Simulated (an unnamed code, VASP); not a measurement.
**SiGe7 in VASP and in the unnamed code**

```xyz
16
Lattice="8.0513 0.0000 0.0000 -4.0256 6.9726 0.0000 0.0000 0.0000 6.6231" Properties=species:S:1:pos:R:3 pbc="T T T"
Si    0.0000    4.6484    3.3076
Si    4.0256    2.3242   -0.0039
Ge    1.9829    5.7932    2.4982
Ge    0.0000    2.3587    2.4982
Ge   -1.9829    5.7932    2.4982
Ge    4.0256    2.3242    2.4384
Ge    4.0256    4.6411    3.3134
Ge    6.0322    1.1657    3.3134
Ge    2.0191    1.1657    3.3134
Ge    0.0000    4.6484    5.7499
Ge    2.0065    5.8069    0.0019
Ge    0.0000    2.3315    0.0019
Ge   -2.0065    5.8069    0.0019
Ge    4.0256    4.6139    5.8097
Ge    6.0086    1.1794    5.8097
Ge    2.0427    1.1794    5.8097
```

Alike in both runs: functional PBE; k mesh 3 × 3 × 3; occupations gaussian, width 0.2 eV; no spin polarisation.

The unnamed code relaxed the structure, and its values are those at the end. VASP's run is a single point on that final structure, the one shown.

```csv
,VASP,unnamed code
version,VASP 6.6.1,unnamed code
potentials or method,"VASP PAW PBE potentials, release 64 (Si, Ge_d)","scalar-relativistic, plane waves, PAW"
plane-wave cutoff (eV),520,420
valence electrons in the cell,204,204
```

```csv
,VASP,unnamed code,unnamed code less VASP
pressure (GPa),0.3,0.3,+0.06
rms of the force components (eV/Å),0.019,0.019,-0.0002
```

How long it took:

- unnamed code: 80 s of wall time on 1 thread of an Intel Xeon Platinum 8259CL (Skylake/Cascade Lake), started by `dft run input.yaml --threads 1 --pin off --max-ram 2560MiB --backend cpu --events-out ev --progress --plain --runs-dir out`.

Each time is that of a single run on a shared host, so it is rough. The unnamed code's time covers its whole relaxation, of 3 steps. The unnamed code was a development build. These times show the scale of the cost.
